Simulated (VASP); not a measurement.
Wanted: the native input for a VASP 6.6.1 run.

* Task: single point
* Functional: LDA
* Potentials or basis: VASP PAW LDA potentials, release 64 (B, N)
* Cutoff: 600 eV
* k mesh: 10 × 10 × 4
* Occupations: gaussian, width 0.01 eV
* Spin: no spin polarisation
* Dipole correction: no
* Further INCAR settings: ALGO = Normal; EDIFF = 1e-06; NBANDS = 16

The structure of BN lies in POSCAR:

```
BN
1.0
    2.4889407241      0.0000000000      0.0000000000
   -1.2444703620      2.1554858956      0.0000000000
    0.0000000000      0.0000000000      6.5267913685
B N
2 2
Direct
    0.3333333333      0.6666666667      0.2500000000
    0.6666666667      0.3333333333      0.7500000000
    0.3333333333      0.6666666667      0.7500000000
    0.6666666667      0.3333333333      0.2500000000
```

This cell differs from its parent crystal: z stretched by +0.5 %, x and y held.

One way to write it, as run:

INCAR

```
SYSTEM = BN
PREC     = Accurate       ! precision mode
ENCUT    = 600            ! plane-wave cutoff, eV
EDIFF    = 1E-6           ! SCF threshold, eV
ISMEAR   = 0              ! smearing method
SIGMA    = 0.01           ! smearing width, eV
LREAL    = .FALSE.        ! projectors in reciprocal space
LASPH    = .TRUE.         ! aspherical terms in the spheres
NELM     = 120            ! most SCF steps
ALGO     = Normal         ! electronic algorithm
ISIF     = 2              ! what is computed and relaxed
LWAVE    = .FALSE.        ! write WAVECAR
LCHARG   = .FALSE.        ! write CHGCAR
GGA      = CA             ! functional
NBANDS   = 16             ! bands
GGA_COMPAT= .FALSE.
```

KPOINTS

```
Automatic mesh
0
G
  10 10 4
  0 0 0
```

Potentials or basis: VASP PAW LDA potentials, release 64 (B, N).

The run is started by

```bash
$ cat potpaw_LDA.64/B/POTCAR potpaw_LDA.64/N/POTCAR > POTCAR
$ mpirun -np 1 vasp_std > vasp.out
```

Results of the run:

```yaml
Pressure: 0.2 GPa
Band_gap_on_the_k_mesh: 4.02 eV (least direct gap 4.49 eV)
```

Caveat: the cell differs from its parent crystal (z stretched by +0.5 %, x and y held).

Run time: 18 s on 1 thread of Intel Xeon 8481C, on a shared host, peak memory 0.15 GiB.
